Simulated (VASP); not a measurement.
A run of VASP 6.6.1:

INCAR

```
SYSTEM = MoSeS
PREC = Accurate
ENCUT = 400
EDIFF = 1E-6
ISMEAR = 0
SIGMA = 0.04
LREAL = .FALSE.
LASPH = .TRUE.
NELM = 120
ALGO = Normal
ISIF = 2
LWAVE = .FALSE.
LCHARG = .TRUE.
LDIPOL = .TRUE.
IDIPOL = 3
DIPOL = 0.5 0.5 0.643
LELF = .TRUE.
LVHAR = .TRUE.
LVACPOTAV = .TRUE.
NBANDS = 20
GGA_COMPAT = .FALSE.
NELMDL = -8
```

Contents of KPOINTS:

```
regular mesh
0
G
  12 12 1
  0 0 0
```

The input POSCAR:

```
MoSeS
1.0
    3.1813145224      0.0000000000      0.0000000000
   -1.5906572612      2.7550991938      0.0000000000
    0.0000000000      0.0000000000     24.8279726348
S Mo Se
1 1 1
Direct
    0.6666666667      0.3333333333      0.5778759986
    0.0000000000      1.0000000000      0.6407944670
    0.6666666667      0.3333333333      0.7090057056
```

Potentials or basis: VASP PAW LDA potentials, release 64 (S, Mo_sv, Se).

Run with:

```console
$ cat potpaw_LDA.64/S/POTCAR potpaw_LDA.64/Mo_sv/POTCAR potpaw_LDA.64/Se/POTCAR > POTCAR
$ mpirun -np 1 vasp_std > vasp.out
```

Hardware: 1 thread of Intel(R) Xeon(R) Platinum 8375C CPU @ 2.90GHz (Ice Lake), with other jobs on the host.

**Question.** Estimate the wall time of this run.

**Answer.** It took 81 s on 1 thread of Intel(R) Xeon(R) Platinum 8375C CPU @ 2.90GHz (Ice Lake), on a shared host, peak memory 0.26 GiB. Counts: scf iterations 27, k points 19.
